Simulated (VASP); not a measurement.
# CoPtO2 (R-3m) in VASP: notebook

CoPtO2 is run at these levels: PBEsol; tasks: single point.

Everything below comes from runs of VASP 6.6.1. Logs are shortened: lines on timing, memory, paths and dates and some standing lists are left out, and cuts for length are marked.

**1. The cell of the first run**

Symmetry: R-3m, No. 166, trigonal system. Conventional cell: a = 2.810 Å, b = 2.810 Å, c = 17.697 Å, α = 90.00°, β = 90.00°, γ = 120.00°. Within 2.5 Å of Co (site symmetry -3m) lie 6 O at 1.89 Å. Pt (site symmetry -3m) has 2 O at 1.99 Å within 2.6 Å. O (site symmetry 3m) has 3 Co at 1.89 Å and 1 Pt at 1.99 Å and 3 O at 2.52 Å within 2.6 Å.

**2. Single point, PBEsol**

The input, INCAR:

```
ALGO = Normal
EDIFF = 1E-6
ENCUT = 520
GGA = PS
ISIF = 2
ISMEAR = 0
LASPH = T
LCHARG = F
LREAL = F
LWAVE = F
NBANDS = 24
NELM = 60
PREC = Accurate
SIGMA = 0.15
```

The input, KPOINTS:

```
k-points
0
Gamma
  18 18 18
```

The input, POSCAR:

```
CoPtO2
1.0
    1.4050915613      0.8112299911      5.8988731690
   -1.4050915613      0.8112299911      5.8988731690
    0.0000000000     -1.6224599823      5.8988731690
Co Pt O
1 1 2
Direct
    0.5000000000      0.5000000000      0.5000000000
    0.0000000000      0.0000000000      0.0000000000
    0.8877632707      0.8877632707      0.8877632707
    0.1122367293      0.1122367293      0.1122367293
```

Potentials or basis: VASP PAW PBE potentials, release 64 (Co, Pt, O).

Run with:

```
$ cat potpaw_PBE.64/Co/POTCAR potpaw_PBE.64/Pt/POTCAR potpaw_PBE.64/O/POTCAR > POTCAR
$ mpirun -np 1 vasp_std > vasp.out
```

OUTCAR:

```text
EDIFF = 1E-6
   ENCUT = 520
   GGA = PS
   ISIF = 2
   ISMEAR = 0
   LASPH = T
   LREAL = F
   NELM = 60
   PREC = Accurate

 ion  position               nearest neighbor table
   1  0.500  0.500  0.500-   4 1.89   3 1.89   4 1.89   4 1.89   3 1.89   3 1.89
   2  0.000  0.000  0.000-   3 1.99   4 1.99
   3  0.888  0.888  0.888-   1 1.89   1 1.89   1 1.89   2 1.99
   4  0.112  0.112  0.112-   1 1.89   1 1.89   1 1.89   2 1.99

  LATTYP: Found a trigonal (rhomboedric) cell.
 ALAT       =     6.1179311093
 COS(alpha) =     0.8945054359

  Lattice vectors:

 A1 = (   1.4050915613,   0.8112299911,   5.8988731690)
 A2 = (  -1.4050915613,   0.8112299911,   5.8988731690)
 A3 = (   0.0000000000,  -1.6224599823,   5.8988731690)

Analysis of symmetry for initial positions (statically):
=====================================================================
 Subroutine PRICEL returns:
 Original cell was already a primitive cell.

 Routine SETGRP: Setting up the symmetry group for a
 trigonal (rhombohedral) supercell.

 Subroutine GETGRP returns: Found 12 space group operations
 (whereof 12 operations were pure point group operations)
 out of a pool of 12 trial point group operations.

The static configuration has the point symmetry D_3d.

Analysis of symmetry for dynamics (positions and initial velocities):
=====================================================================
 Subroutine PRICEL returns:
 Original cell was already a primitive cell.

 Routine SETGRP: Setting up the symmetry group for a
 trigonal (rhombohedral) supercell.

 Subroutine GETGRP returns: Found 12 space group operations
 (whereof 12 operations were pure point group operations)
 out of a pool of 12 trial point group operations.

The dynamic configuration has the point symmetry D_3d.

 Subroutine INISYM returns: Found 12 space group operations
 (whereof 12 operations are pure point group operations),
 and found     1 'primitive' translations

----------------------------------------------------------------------------------------

                                     Primitive cell

  volume of cell :      40.3431

  direct lattice vectors                    reciprocal lattice vectors
     1.405091561  0.811229991  5.898873169     0.355848696  0.205449340  0.056507968
    -1.405091561  0.811229991  5.898873169    -0.355848696  0.205449340  0.056507968
     0.000000000 -1.622459982  5.898873169     0.000000000 -0.410898681  0.056507967

  length of vectors
     6.117931109  6.117931109  6.117931109     0.414766050  0.414766050  0.414766050

  position of ions in fractional coordinates (direct lattice)
     0.500000000  0.500000000  0.500000000
     0.000000000  0.000000000  0.000000000
     0.887763271  0.887763271  0.887763271
     0.112236729  0.112236729  0.112236729

  ion indices of the primitive-cell ions
   primitive index   ion index
                 1           1
                 2           2
                 3           3
                 4           4

----------------------------------------------------------------------------------------

 KPOINTS: k-points

Automatic generation of k-mesh.
 Grid dimensions read from file:
 generate k-points for:   18   18   18

 Generating k-lattice:

  Cartesian coordinates                     Fractional coordinates (reciprocal lattice)
     0.019769372  0.011413852  0.003139332     0.055555556  0.000000000 -0.000000000
    -0.019769372  0.011413852  0.003139332     0.000000000  0.055555556 -0.000000000
     0.000000000 -0.022827704  0.003139332     0.000000000  0.000000000  0.055555556

  Length of vectors
     0.023042558  0.023042558  0.023042558

  Shift w.r.t. Gamma in fractional coordinates (k-lattice)
     0.000000000  0.000000000  0.000000000

 Subroutine IBZKPT returns following result:
 ===========================================

 Found    580 irreducible k-points:

 Following reciprocal coordinates:
            Coordinates               Weight
  0.000000  0.000000  0.000000      1.000000
  0.055556 -0.000000  0.000000      6.000000
  0.111111 -0.000000  0.000000      6.000000
  0.166667 -0.000000  0.000000      6.000000
  0.222222 -0.000000 -0.000000      6.000000
  0.277778 -0.000000  0.000000      6.000000
[... 16 lines left out ...]
 -0.277778  0.055556  0.000000     12.000000
 -0.222222  0.055556  0.000000     12.000000
 [... further k-points ...]
   k-points           NKPTS =    580   k-points in BZ     NKDIM =    580   number of bands    NBANDS=     24
   number of dos      NEDOS =    301   number of ions     NIONS =      4
   total plane-waves  NPLWV = 110592
   dimension x,y,z NGX =    48 NGY =   48 NGZ =   48
   dimension x,y,z NGXF=    96 NGYF=   96 NGZF=   96
   ions per type =               1   1   2
   NGX,Y,Z   is equivalent  to a cutoff of  13.04, 13.04, 13.04 a.u.
   NGXF,Y,Z  is equivalent  to a cutoff of  26.09, 26.09, 26.09 a.u.
 SYSTEM =  unknown system
   PREC   = accura    normal or accurate (medium, high low for compatibility)
   ISTART =      0    job   : 0-new  1-cont  2-samecut
   ICHARG =      2    charge: 1-file 2-atom 10-const
   ISPIN  =      1    spin polarized calculation?
   LNONCOLLINEAR =      F non collinear calculations
   LSORBIT =      F    spin-orbit coupling
   LASPH  =      T    aspherical Exc in radial PAW
   ENCUT  =  520.0 eV  38.22 Ry    6.18 a.u.  11.38 11.38 11.38*2*pi/ulx,y,z
   NELM   =     60;   NELMIN=  2; NELMDL= -5     # of ELM steps
   EDIFF  = 0.1E-05   stopping-criterion for ELM
   LREAL  =      F    real-space projection
   EDIFFG = 0.1E-04   stopping-criterion for IOM
   NSW    =      0    number of steps for IOM
   IBRION =     -1    ionic relax: 0-MD 1-quasi-New 2-CG
   NFREE  =      0    steps in history (QN), initial steepest desc. (CG)
   ISIF   =      2    stress and relaxation
   ISYM   =      2    0-nonsym 1-usesym 2-fastsym
   POTIM  = 0.5000    time-step for ionic-motion
   TEBEG  =    0.0;   TEEND  =   0.0 temperature during run
   PSTRESS=    0.0 pullay stress
   NELECT =      31.0000    total number of electrons
   NUPDOWN=      -1.0000    fix difference up-down
   EMIN   =  10.00;   EMAX   =-10.00  energy-range for DOS
   EFERMI =   0.00;   METHOD = LEGACY
   ISMEAR =     0;   SIGMA  =   0.15  broadening in eV -4-tet -1-fermi 0-gaus
   EFERMI_NEDOS =   21; number of points for ismear=-14 and -15
   IALGO  =     38    algorithm
   IMIX   =      4    mixing-type and parameters
     AMIX     =   0.40;   BMIX     =  1.00
     AMIX_MAG =   1.60;   BMIX_MAG =  1.00
  volume/ion in A,a.u.               =      10.09        68.06
  Fermi-wavevector in a.u.,A,eV,Ry     =   1.499475  2.833596 30.591663  2.248424
  Thomas-Fermi vector in A             =   2.611100
   LORBIT       =      0    0 simple, 1 ext, 2 COOP (PROOUT), +10 PAW based schemes
   GGA     = PS    functional components
   LHFCALC =     F    Hartree Fock is set to
   AEXX    =    0.0000 exact exchange contribution
   IVDW    =     0    specifies the selected vdW correction
   LEPSILON=     F    determine dielectric tensor
   LRPA    =     F    only Hartree local field effects (RPA)
 non-spin polarized calculation
 Gauss-broadening in eV      SIGMA  =   0.15
  energy-cutoff  :      520.00
  volume of cell :       40.34
 maximum number of plane-waves:      1102
 NGX is ok and might be reduce to    48

 number of electron      31.0000003 magnetization

 Free energy of the ion-electron system (eV)
  ---------------------------------------------------
  ext. energy  EPLUGINS =         0.00000000
  ---------------------------------------------------
  free energy    TOTEN  =       -28.74753524 eV

  energy without entropy =      -28.74046783  energy(sigma->0) =      -28.74400154

 E-fermi :   8.8581     XC(G=0): -13.0323

 val. band max:        8.7925536505   @ k =  -0.3333  -0.3333   0.1111
 cond. band min:       8.9247118988   @ k =  -0.2778  -0.2778   0.2222
 fundamental gap:      0.1321582482
 Fermi energy:         8.8580568881

 k-point     1 :       0.0000    0.0000    0.0000
  band No.  band energies     occupation
      1     -12.8940      2.00000
      2     -10.8860      2.00000
      3      -1.0755      2.00000
      4       1.6160      2.00000
      5       2.1443      2.00000
      6       2.1443      2.00000
[... 16 lines left out ...]
     23      24.4714      0.00000
     24      26.1748      0.00000

 k-point     2 :       0.0556   -0.0000    0.0000
  band No.  band energies     occupation
      1     -12.8561      2.00000
      2     -10.8826      2.00000
      3      -1.0274      2.00000
      4       1.7062      2.00000
      5       2.0258      2.00000
      6       2.1621      2.00000
[... 16 lines left out ...]
     23      24.5594      0.00000
     24      25.7387      0.00000

 k-point     3 :       0.1111   -0.0000    0.0000
  band No.  band energies     occupation
      1     -12.7455      2.00000
      2     -10.8732      2.00000
      3      -0.8894      2.00000
      4       1.7472      2.00000
      5       1.9630      2.00000
      6       2.2135      2.00000
[... 16 lines left out ...]
     23      24.6388      0.00000
     24      24.8239      0.00000
[... 514 lines left out ...]
 k-point    23 :      -0.2778    0.0556    0.0000
  band No.  band energies     occupation
      1     -11.9415      2.00000
      2     -10.8291      2.00000
      3      -0.0507      2.00000
      4       0.8003      2.00000
      5       2.0537      2.00000
      6       2.5392      2.00000
[... 16 lines left out ...]
     23      22.0731      0.00000
     24      23.7695      0.00000

 k-point    24 :      -0.2222    0.0556    0.0000
  band No.  band energies     occupation
      1     -12.2031      2.00000
      2     -10.8304      2.00000
      3      -0.3004      2.00000
      4       1.0093      2.00000
      5       2.3163      2.00000
      6       2.5427      2.00000
[... 16 lines left out ...]
     23      22.5203      0.00000
     24      23.1237      0.00000

 [... further k-points ...]

------------------------ aborting loop because EDIFF is reached ----------------------------------------

  FORCE on cell =-STRESS in cart. coord.  units (eV):
  Direction    XX          YY          ZZ          XY          YZ          ZX
  --------------------------------------------------------------------------------------
  -------------------------------------------------------------------------------------
  Total       -0.0334702     -0.0334702      0.1896134      0.0000000     -0.0000000     -0.0000000
  in kB       -1.3292314     -1.3292314      7.5302723      0.0000000     -0.0000000     -0.0000000
  external PRESSURE =       1.6239365 kB  Pullay stress =       0.0000000 kB

 VOLUME and BASIS-vectors are now :
 -----------------------------------------------------------------------------
  energy-cutoff  :      520.00
  volume of cell :       40.34
      direct lattice vectors                 reciprocal lattice vectors
     1.405091561  0.811229991  5.898873169     0.355848696  0.205449340  0.056507968
    -1.405091561  0.811229991  5.898873169    -0.355848696  0.205449340  0.056507968
     0.000000000 -1.622459982  5.898873169     0.000000000 -0.410898681  0.056507967

 POSITION                                       TOTAL-FORCE (eV/Angst)
 -----------------------------------------------------------------------------------
      0.00000     -0.00000      8.84831         0.000000      0.000000      0.000000
      0.00000      0.00000      0.00000        -0.000000      0.000000      0.000000
      0.00000     -0.00000     15.71041        -0.000000      0.000000     -0.010227
      0.00000     -0.00000      1.98621        -0.000000     -0.000000      0.010227
 -----------------------------------------------------------------------------------
    total drift:                               -0.000000     -0.000000      0.000000

  FREE ENERGIE OF THE ION-ELECTRON SYSTEM (eV)
  ---------------------------------------------------
  free  energy   TOTEN  =       -28.7475352434 eV

  energy  without entropy=      -28.7404678301  energy(sigma->0) =      -28.74400154
```

Run time: 37 min. Hardware: 1 thread of Intel Xeon Platinum 8259CL at 2.50GHz (Skylake/Cascade Lake), shared host; peak memory 0.79 GiB.

Results:

```yaml
Free_energy: -28.7475 eV
Pressure: 0.2 GPa
Largest_force: 0.010 eV/Å
Band_gap_on_the_k_mesh: zero (an odd number of electrons rules out a gap without spin polarisation)
```

Forces in eV/Å, atoms in the order of the input:
```
Co   0.000  0.000  0.000
Pt   0.000  0.000  0.000
O    0.000  0.000 -0.010
O    0.000  0.000  0.010
```

Stress tensor (GPa, compression positive):
```
-0.13  0.00  0.00
 0.00 -0.13  0.00
 0.00  0.00  0.75
```

Caveat: the PAW data sets were made with another functional, which shifts forces and pressure a little; spin-orbit coupling is left out, which moves the levels of the heavy elements; an odd number of electrons without spin polarisation forces a metal; a magnetic or distorted state may lie lower; the run has no spin polarisation; semilocal functionals often make such compounds metallic where correlation or magnetic order opens a gap, which also shifts bond lengths.

**3. Single point, PBEsol (biaxial strain in the a-b plane: +4.0 %)**

The input, INCAR:

```
PREC = Accurate
ENCUT = 520
EDIFF = 1E-7
ISMEAR = 0
SIGMA = 0.1
LREAL = F
LASPH = T
NELM = 100
ALGO = Normal
ISIF = 2
LWAVE = F
LCHARG = F
GGA = PS
NBANDS = 58
```

The input, KPOINTS:

```
Automatic mesh
0
Gamma
  12 12 2
```

The input, POSCAR:

```
CoPtO2
1.0
    2.9225904477      0.0000000000      0.0000000000
   -1.4612952239      2.5310375726      0.0000000000
    0.0000000000      0.0000000000     17.2719006383
Co Pt O
3 3 6
Direct
    0.6666666667      0.3333333333      0.8333333333
    0.3333333333      0.6666666667      0.1666666667
    0.0000000000      0.0000000000      0.5000000000
    0.0000000000      0.0000000000      0.0000000000
    0.6666666667      0.3333333333      0.3333333333
    0.3333333333      0.6666666667      0.6666666667
    0.0000000000      0.0000000000      0.8868416247
    0.3333333333      0.6666666667      0.7798250420
    0.6666666667      0.3333333333      0.2201749580
    0.0000000000      0.0000000000      0.1131583753
    0.3333333333      0.6666666667      0.5535082914
    0.6666666667      0.3333333333      0.4464917086
```

Potentials or basis: VASP PAW PBE potentials, release 64 (Co, Pt, O).

Run with:

```
$ cat potpaw_PBE.64/Co/POTCAR potpaw_PBE.64/Pt/POTCAR potpaw_PBE.64/O/POTCAR > POTCAR
$ mpirun -np 1 vasp_std > vasp.out
```

It took 3.1 min on 1 thread of Intel Xeon 6975P-C (Granite Rapids), shared host; peak memory 0.4 GiB.

Results (log left out):

```
Free energy            : -85.6226 eV
Pressure               : -8.1 GPa
Largest force          : 0.559 eV/Å
Band gap on the k mesh : zero (an odd number of electrons rules out a gap without spin polarisation)
```

Forces on the atoms (eV/Å):
```
Co   0.000  0.000  0.000
Co   0.000  0.000  0.000
Co   0.000  0.000  0.000
Pt   0.000  0.000  0.000
Pt   0.000  0.000  0.000
Pt   0.000  0.000  0.000
O    0.000  0.000 -0.559
O    0.000  0.000  0.559
O    0.000  0.000 -0.559
O    0.000  0.000  0.559
O    0.000  0.000 -0.559
O    0.000  0.000  0.559
```

Stress tensor (GPa, compression positive):
```
-15.35   0.00   0.00
  0.00 -15.35   0.00
  0.00   0.00   6.31
```

Levels at points of the mesh, in eV from the Fermi level:
| k point | band 44 | band 45 | band 46 | band 47 | band 48 | band 49 | band 50 | band 51 | band 52 | band 53 |
| --- | --- | --- | --- | --- | --- | --- | --- | --- | --- | --- |
| (0.00, 0.00, 0.00) | -0.91 | -0.91 | -0.91 | -0.71 | -0.71 | 1.54 | 1.54 | 1.54 | 1.54 | 1.90 |
| (0.50, 0.00, 0.00) | -0.27 | -0.27 | 0.13 | 0.54 | 0.54 | 1.38 | 1.38 | 1.57 | 1.57 | 1.75 |
| (0.00, 0.00, 0.50) | -0.93 | -0.93 | -0.65 | -0.64 | -0.64 | 1.38 | 1.38 | 1.80 | 1.80 | 1.80 |
| (0.50, 0.00, 0.50) | -0.27 | -0.27 | 0.23 | 0.23 | 0.82 | 1.23 | 1.33 | 1.63 | 1.63 | 1.86 |

Caveat: the cell differs from its parent crystal (biaxial strain in the a-b plane: +4.0 %); the stress differs along the axes, from -15 to 6 GPa; the PAW data sets were made with another functional, which shifts forces and pressure a little; spin-orbit coupling is left out, which moves the levels of the heavy elements; an odd number of electrons without spin polarisation forces a metal; a magnetic or distorted state may lie lower; the run has no spin polarisation; semilocal functionals often make such compounds metallic where correlation or magnetic order opens a gap, which also shifts bond lengths. Spin polarisation is off, so any magnetic state and its effect on volume and gap are missing.

The gap in the log of VASP goes by the Fermi energy; the results here count the filled bands.